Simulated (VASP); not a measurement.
**GaSb: single point with PBE+D3(BJ)**

The system is GaSb, a slab with vacuum.

```xyz
2
Lattice="4.2740 0.0000 0.0000 -2.1370 3.7014 0.0000 0.0000 0.0000 28.0000" Properties=species:S:1:pos:R:3 pbc="T T T"
Ga    0.0000    2.4676   14.0755
Sb    2.1370    1.2338   13.9245
```

```json
{
 "Program": "VASP 6.6.1",
 "Task": "single point",
 "Functional": "PBE",
 "Dispersion": "D3(BJ)",
 "Potentials or basis": "VASP PAW PBE potentials, release 64 (Ga_d, Sb)",
 "Cutoff": "400 eV",
 "k mesh": "9 × 9 × 1",
 "Occupations": "gaussian, width 0.01 eV",
 "Spin": "no spin polarisation"
}
```

```
Largest force              : 0.308 eV/Å
Band gap on the k mesh     : 0.21 eV (least direct gap 0.95 eV)
Dispersion energy per atom : -0.148 eV
```

Forces on the atoms (eV/Å):
```
Ga   0.000  0.000  0.308
Sb   0.000  0.000 -0.308
```

Levels at points of the mesh, in eV from the valence-band top:
| k point | band 7 | band 8 | band 9 | band 10 | band 11 | band 12 |
| --- | --- | --- | --- | --- | --- | --- |
| (0.00, 0.00, 0.00) | -2.21 | -0.74 | -0.74 | 0.21 | 3.62 | 3.88 |

Run time: 3.2 min on 1 thread of Intel Xeon 8259CL, on a shared host, peak memory 0.39 GiB.

Caveat: spin-orbit coupling is left out, which moves the levels of the heavy elements.
